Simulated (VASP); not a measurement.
B2Se:

```
B Se
1.0
     0.00000    3.58082    3.58082
     3.58082    0.00000    3.58082
     3.58082    3.58082    0.00000
B Se
4 2
Direct
  0.12500 0.12500 0.12500
  0.62500 0.12500 0.12500
  0.12500 0.12500 0.62500
  0.12500 0.62500 0.12500
  0.50000 0.50000 0.50000
  0.75000 0.75000 0.75000
```

The cell was generated, and may not be a known phase.

| Item | Value |
| --- | --- |
| Program | VASP 6.6.1 |
| Task | relaxation of cell and atoms |
| Functional | PBE |
| Potentials or basis | VASP PAW PBE potentials, release 64 (B, Se) |
| Cutoff | 500 eV |
| k mesh | 4 × 4 × 4 |
| Occupations | gaussian, width 0.1 eV |
| Spin | no spin polarisation |

At the start: pressure -13.6 GPa; volume 15.30 Å³/atom.

Task: Where does the relaxation end?

Result: Over 6 steps the energy falls by 265.2 meV/atom and the volume is 10.81 Å³/atom (-29.4 %); space group Fd-3m (No. 227, to 0.1 Å) before and after.

Step by step:
```tsv
step	energy change (eV)	largest force (eV/Å)	pressure (GPa)	volume (Å³)
1	0.0000	0.0000	-13.58	91.83
2	-1.2234	0.0000	-8.93	75.64
3	-1.5448	0.0000	-4.30	68.14
4	-0.8378	0.0000	28.26	54.65
5	-1.5866	0.0000	-1.44	65.85
6	-1.5910	0.0000	0.07	64.84
```

Final structure:
```cif
data_structure
_symmetry_space_group_name_H-M 'P 1'
_symmetry_Int_Tables_number 1
_cell_length_a 4.5094
_cell_length_b 4.5094
_cell_length_c 4.5094
_cell_angle_alpha 60.000
_cell_angle_beta 60.000
_cell_angle_gamma 60.000
_cell_volume 64.84
loop_
_atom_site_label
_atom_site_type_symbol
_atom_site_fract_x
_atom_site_fract_y
_atom_site_fract_z
_atom_site_occupancy
B1 B 0.12500 0.12500 0.12500 1
B2 B 0.62500 0.12500 0.12500 1
B3 B 0.12500 0.12500 0.62500 1
B4 B 0.12500 0.62500 0.12500 1
Se1 Se 0.50000 0.50000 0.50000 1
Se2 Se 0.75000 0.75000 0.75000 1
```

Caveat: the k points lie up to 0.43 Å⁻¹ apart in the final cell, too coarse for converged energies and pressures of a metal; the volume moved by over 15 % at a fixed basis, so the end points are rough.

Run time: the PBE cell relaxation behind this (6 atoms in its input) took 2.1 min of wall time on one MPI rank of Intel Xeon (Emerald Rapids). Command: `mpirun -np 1 vasp_std > vasp.out`. The host was shared with other jobs, which can slow a run.
